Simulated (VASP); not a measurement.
# PbO (P2) in VASP: single point with PBEsol

Aim: the single point of PbO with PBEsol.

Program: VASP 6.6.1. These are calculated values, not measurements. Logs are shortened: lines on timing, memory, paths and dates and some standing lists are left out, and cuts for length are marked.

### 1 The cell of the first run

It takes space group P2 (No. 3, monoclinic). The conventional cell has a = 3.830 Å, b = 4.798 Å, c = 3.933 Å, α = 90.00°, β = 90.26°, γ = 90.00°. Pb (site symmetry 2) has 4 O at 2.02 to 2.21 Å within 2.7 Å. Within 2.7 Å of Pb (site symmetry 2) lie 4 O at 2.03 to 2.23 Å. Within 2.8 Å of O (site symmetry 2) lie 4 Pb at 2.02 to 2.23 Å and 4 O at 2.76 to 2.78 Å. Within 2.8 Å of O (site symmetry 2) lie 4 Pb at 2.03 to 2.21 Å and 4 O at 2.76 to 2.78 Å.

### 2 Single point, PBEsol (strained and its atoms moved)

INCAR reads:

```
PREC = Accurate ; ENCUT = 520
EDIFF = 1E-6 ; ISMEAR = 0
SIGMA = 0.02 ; LREAL = F
LASPH = T ; NELM = 60
ALGO = Normal ; ISIF = 2
LWAVE = F ; LCHARG = T
GGA = PS ; LELF = T
LVHAR = T ; NBANDS = 28
```

KPOINTS reads:

```
regular mesh
0
Gamma
  8 8 6
```

POSCAR reads:

```
PbO
1.0
    3.9329072640      0.0088231680      0.0000000000
    0.0088231680      3.8299703040      0.0000000000
    0.0000000000      0.0000000000      4.7983201200
Pb O
2 2
Direct
    0.0000000000      0.5000000000      0.1731955029
    0.5000000000      0.0000000000      0.8214060490
    0.0000000000      0.0000000000      0.0405997877
    0.5000000000      0.5000000000     -0.0352013396
```

Potentials or basis: VASP PAW PBE potentials, release 64 (Pb_d, O).

Command:

```
$ cat potpaw_PBE.64/Pb_d/POTCAR potpaw_PBE.64/O/POTCAR > POTCAR
$ mpirun -np 1 vasp_std > vasp.out
```

OUTCAR:

```text
PREC = Accurate
   ENCUT = 520
   EDIFF = 1E-6
   ISMEAR = 0
   LREAL = F
   LASPH = T
   NELM = 60
   ISIF = 2
   GGA = PS

 ion  position               nearest neighbor table
   1  0.000  0.500  0.173-   3 2.02   3 2.02   4 2.21   4 2.21   2 3.22   2 3.22   2 3.23   2 3.23

   2  0.500  0.000  0.821-   4 2.03   4 2.03   3 2.23   3 2.23   1 3.22   1 3.22   1 3.23   1 3.23

   3  0.000  0.000  0.041-   1 2.02   1 2.02   2 2.23   2 2.23
   4  0.500  0.500  0.965-   2 2.03   2 2.03   1 2.21   1 2.21

  LATTYP: Found a simple monoclinic cell.
 ALAT       =     3.8299804670
 B/A-ratio  =     1.2528314860
 C/A-ratio  =     1.0268765585
 COS(beta)  =    -0.0045471149

  Lattice vectors:

 A1 = (   0.0088231680,   3.8299703040,   0.0000000000)
 A2 = (   0.0000000000,   0.0000000000,  -4.7983201200)
 A3 = (  -3.9329072640,  -0.0088231680,   0.0000000000)

Analysis of symmetry for initial positions (statically):
=====================================================================
 Subroutine PRICEL returns:
 Original cell was already a primitive cell.

 Routine SETGRP: Setting up the symmetry group for a
 simple monoclinic supercell.

 Subroutine GETGRP returns: Found  2 space group operations
 (whereof  2 operations were pure point group operations)
 out of a pool of  4 trial point group operations.

The static configuration has the point symmetry C_2 .

Analysis of symmetry for dynamics (positions and initial velocities):
=====================================================================
 Subroutine PRICEL returns:
 Original cell was already a primitive cell.

 Routine SETGRP: Setting up the symmetry group for a
 simple monoclinic supercell.

 Subroutine GETGRP returns: Found  2 space group operations
 (whereof  2 operations were pure point group operations)
 out of a pool of  4 trial point group operations.

The dynamic configuration has the point symmetry C_2 .

 Subroutine INISYM returns: Found  2 space group operations
 (whereof  2 operations are pure point group operations),
 and found     1 'primitive' translations

----------------------------------------------------------------------------------------

                                     Primitive cell

  volume of cell :      72.2763

  direct lattice vectors                    reciprocal lattice vectors
     3.932907264  0.008823168  0.000000000     0.254266145 -0.000585757  0.000000000
     0.008823168  3.829970304  0.000000000    -0.000585757  0.261099980  0.000000000
     0.000000000  0.000000000  4.798320120     0.000000000  0.000000000  0.208406270

  length of vectors
     3.932917161  3.829980467  4.798320120     0.254266820  0.261100637  0.208406270

  position of ions in fractional coordinates (direct lattice)
     0.000000000  0.500000000  0.173195503
     0.500000000  0.000000000  0.821406049
     0.000000000  0.000000000  0.040599788
     0.500000000  0.500000000  0.964798660

  ion indices of the primitive-cell ions
   primitive index   ion index
                 1           1
                 2           2
                 3           3
                 4           4

----------------------------------------------------------------------------------------

 KPOINTS: regular mesh

Automatic generation of k-mesh.
 Grid dimensions read from file:
 generate k-points for:    8    8    6

 Generating k-lattice:

  Cartesian coordinates                     Fractional coordinates (reciprocal lattice)
     0.031783268 -0.000073220  0.000000000     0.125000000  0.000000000  0.000000000
    -0.000073220  0.032637497  0.000000000     0.000000000  0.125000000  0.000000000
     0.000000000  0.000000000  0.034734378     0.000000000  0.000000000  0.166666667

  Length of vectors
     0.031783352  0.032637580  0.034734378

  Shift w.r.t. Gamma in fractional coordinates (k-lattice)
     0.000000000  0.000000000  0.000000000

 Subroutine IBZKPT returns following result:
 ===========================================

 Found    136 irreducible k-points:

 Following reciprocal coordinates:
            Coordinates               Weight
  0.000000  0.000000  0.000000      1.000000
  0.125000 -0.000000  0.000000      2.000000
  0.250000 -0.000000  0.000000      2.000000
  0.375000 -0.000000  0.000000      2.000000
  0.500000 -0.000000  0.000000      1.000000
 -0.000000  0.125000  0.000000      2.000000
[... 16 lines left out ...]
  0.125000  0.375000  0.000000      2.000000
  0.250000  0.375000  0.000000      2.000000
 [... further k-points ...]
   k-points           NKPTS =    136   k-points in BZ     NKDIM =    136   number of bands    NBANDS=     28
   number of dos      NEDOS =    301   number of ions     NIONS =      4
   total plane-waves  NPLWV =  30240
   dimension x,y,z NGX =    30 NGY =   28 NGZ =   36
   dimension x,y,z NGXF=    60 NGYF=   56 NGZF=   72
   ions per type =               2   2
   NGX,Y,Z   is equivalent  to a cutoff of  12.68, 12.15, 12.47 a.u.
   NGXF,Y,Z  is equivalent  to a cutoff of  25.36, 24.31, 24.95 a.u.
 SYSTEM =  unknown system
   PREC   = accura    normal or accurate (medium, high low for compatibility)
   ISTART =      0    job   : 0-new  1-cont  2-samecut
   ICHARG =      2    charge: 1-file 2-atom 10-const
   ISPIN  =      1    spin polarized calculation?
   LNONCOLLINEAR =      F non collinear calculations
   LSORBIT =      F    spin-orbit coupling
   LASPH  =      T    aspherical Exc in radial PAW
   ENCUT  =  520.0 eV  38.22 Ry    6.18 a.u.   7.31  7.12  8.92*2*pi/ulx,y,z
   NELM   =     60;   NELMIN=  2; NELMDL= -5     # of ELM steps
   EDIFF  = 0.1E-05   stopping-criterion for ELM
   LREAL  =      F    real-space projection
   EDIFFG = 0.1E-04   stopping-criterion for IOM
   NSW    =      0    number of steps for IOM
   IBRION =     -1    ionic relax: 0-MD 1-quasi-New 2-CG
   NFREE  =      0    steps in history (QN), initial steepest desc. (CG)
   ISIF   =      2    stress and relaxation
   ISYM   =      2    0-nonsym 1-usesym 2-fastsym
   POTIM  = 0.5000    time-step for ionic-motion
   TEBEG  =    0.0;   TEEND  =   0.0 temperature during run
   PSTRESS=    0.0 pullay stress
   NELECT =      40.0000    total number of electrons
   NUPDOWN=      -1.0000    fix difference up-down
   EMIN   =  10.00;   EMAX   =-10.00  energy-range for DOS
   EFERMI =   0.00;   METHOD = LEGACY
   ISMEAR =     0;   SIGMA  =   0.02  broadening in eV -4-tet -1-fermi 0-gaus
   EFERMI_NEDOS =   21; number of points for ismear=-14 and -15
   IALGO  =     38    algorithm
   IMIX   =      4    mixing-type and parameters
     AMIX     =   0.40;   BMIX     =  1.00
     AMIX_MAG =   1.60;   BMIX_MAG =  1.00
  volume/ion in A,a.u.               =      18.07       121.94
  Fermi-wavevector in a.u.,A,eV,Ry     =   1.344093  2.539968 24.580111  1.806587
  Thomas-Fermi vector in A             =   2.472115
   LORBIT       =      0    0 simple, 1 ext, 2 COOP (PROOUT), +10 PAW based schemes
   GGA     = PS    functional components
   LHFCALC =     F    Hartree Fock is set to
   AEXX    =    0.0000 exact exchange contribution
   IVDW    =     0    specifies the selected vdW correction
   LEPSILON=     F    determine dielectric tensor
   LRPA    =     F    only Hartree local field effects (RPA)
 non-spin polarized calculation
 Gauss-broadening in eV      SIGMA  =   0.02
  energy-cutoff  :      520.00
  volume of cell :       72.28
 maximum number of plane-waves:      1980
 NGX is ok and might be reduce to    30

 number of electron      39.9999994 magnetization

 Free energy of the ion-electron system (eV)
  ---------------------------------------------------
  ext. energy  EPLUGINS =         0.00000000
  ---------------------------------------------------
  free energy    TOTEN  =       -19.43120866 eV

  energy without entropy =      -19.43120865  energy(sigma->0) =      -19.43120865

 E-fermi :   6.7400     XC(G=0): -10.3709

 val. band max:        6.6739890862   @ k =  -0.1250   0.2500   0.0000
 cond. band min:       6.8035041656   @ k =   0.0000   0.0000   0.5000
 fundamental gap:      0.1295150794
 Fermi energy:         6.7399619105

 k-point     1 :       0.0000    0.0000    0.0000
  band No.  band energies     occupation
      1     -14.8963      2.00000
      2     -14.2245      2.00000
      3     -10.2450      2.00000
      4     -10.1712      2.00000
      5     -10.0378      2.00000
      6      -9.9208      2.00000
[... 20 lines left out ...]
     27      14.8814      0.00000
     28      15.7741      0.00000

 k-point     2 :       0.1250   -0.0000    0.0000
  band No.  band energies     occupation
      1     -14.8549      2.00000
      2     -14.2343      2.00000
      3     -10.2443      2.00000
      4     -10.1477      2.00000
      5     -10.0079      2.00000
      6      -9.9697      2.00000
[... 20 lines left out ...]
     27      15.7629      0.00000
     28      16.2069      0.00000

 k-point     3 :       0.2500   -0.0000    0.0000
  band No.  band energies     occupation
      1     -14.7445      2.00000
      2     -14.2689      2.00000
      3     -10.2401      2.00000
      4     -10.0760      2.00000
      5     -10.0550      2.00000
      6      -9.9320      2.00000
[... 20 lines left out ...]
     27      16.0600      0.00000
     28      17.4377      0.00000

 k-point     4 :       0.3750   -0.0000    0.0000
  band No.  band energies     occupation
      1     -14.6008      2.00000
      2     -14.3373      2.00000
      3     -10.2260      2.00000
      4     -10.1325      2.00000
      5      -9.9701      2.00000
      6      -9.8365      2.00000
[... 578 lines left out ...]
     27      15.8331      0.00000
     28      17.2903      0.00000

 k-point    23 :       0.1250    0.3750    0.0000
  band No.  band energies     occupation
      1     -14.1942      2.00000
      2     -13.9276      2.00000
      3     -10.2018      2.00000
      4     -10.1524      2.00000
      5     -10.1193      2.00000
      6     -10.0939      2.00000
[... 20 lines left out ...]
     27      16.2953      0.00000
     28      16.3504      0.00000

 k-point    24 :       0.2500    0.3750    0.0000
  band No.  band energies     occupation
      1     -14.1197      2.00000
      2     -13.9110      2.00000
      3     -10.1867      2.00000
      4     -10.1100      2.00000
      5     -10.0897      2.00000
      6     -10.0506      2.00000
[... 20 lines left out ...]
     27      15.4610      0.00000
     28      16.4475      0.00000

 [... further k-points ...]

------------------------ aborting loop because EDIFF is reached ----------------------------------------

  FORCE on cell =-STRESS in cart. coord.  units (eV):
  Direction    XX          YY          ZZ          XY          YZ          ZX
  --------------------------------------------------------------------------------------
  -------------------------------------------------------------------------------------
  Total       11.0575198     32.3868501     10.5513131     -0.0821101      0.0000000      0.0000000
  in kB      245.1163174    717.9318280    233.8950371     -1.8201656      0.0000000      0.0000000
  external PRESSURE =     398.9810608 kB  Pullay stress =       0.0000000 kB

 VOLUME and BASIS-vectors are now :
 -----------------------------------------------------------------------------
  energy-cutoff  :      520.00
  volume of cell :       72.28
      direct lattice vectors                 reciprocal lattice vectors
     3.932907264  0.008823168  0.000000000     0.254266145 -0.000585757  0.000000000
     0.008823168  3.829970304  0.000000000    -0.000585757  0.261099980  0.000000000
     0.000000000  0.000000000  4.798320120     0.000000000  0.000000000  0.208406270

 POSITION                                       TOTAL-FORCE (eV/Angst)
 -----------------------------------------------------------------------------------
      0.00441      1.91499      0.83105        -0.000000      0.000000      7.556573
      1.96645      0.00441      3.94137        -0.000000      0.000000     -7.102514
      0.00000      0.00000      0.19481         0.000000      0.000000     -2.710854
      1.97087      1.91940      4.62941        -0.000000      0.000000      2.256795
 -----------------------------------------------------------------------------------
    total drift:                                0.000000     -0.000000     -0.000341

  FREE ENERGIE OF THE ION-ELECTRON SYSTEM (eV)
  ---------------------------------------------------
  free  energy   TOTEN  =       -19.4312086557 eV

  energy  without entropy=      -19.4312086532  energy(sigma->0) =      -19.43120865
```

Wall time 3.7 min (1 thread of Intel Xeon Platinum 8488C (Sapphire Rapids), shared host); peak memory 0.34 GiB.

Results:

```yaml
Free_energy: -19.4312 eV
Pressure: 39.9 GPa
Largest_force: 7.557 eV/Å
Band_gap_on_the_k_mesh: 0.13 eV (least direct gap 1.10 eV)
```

Forces on the atoms (eV/Å):
```
Pb   0.000  0.000  7.557
Pb   0.000  0.000 -7.103
O    0.000  0.000 -2.711
O    0.000  0.000  2.257
```

Caveat: the cell differs from its parent crystal (strained and its atoms moved); the stress differs along the axes, from 23 to 72 GPa; the PAW data sets were made with another functional, which shifts forces and pressure a little; spin-orbit coupling is left out, which moves the levels of the heavy elements.
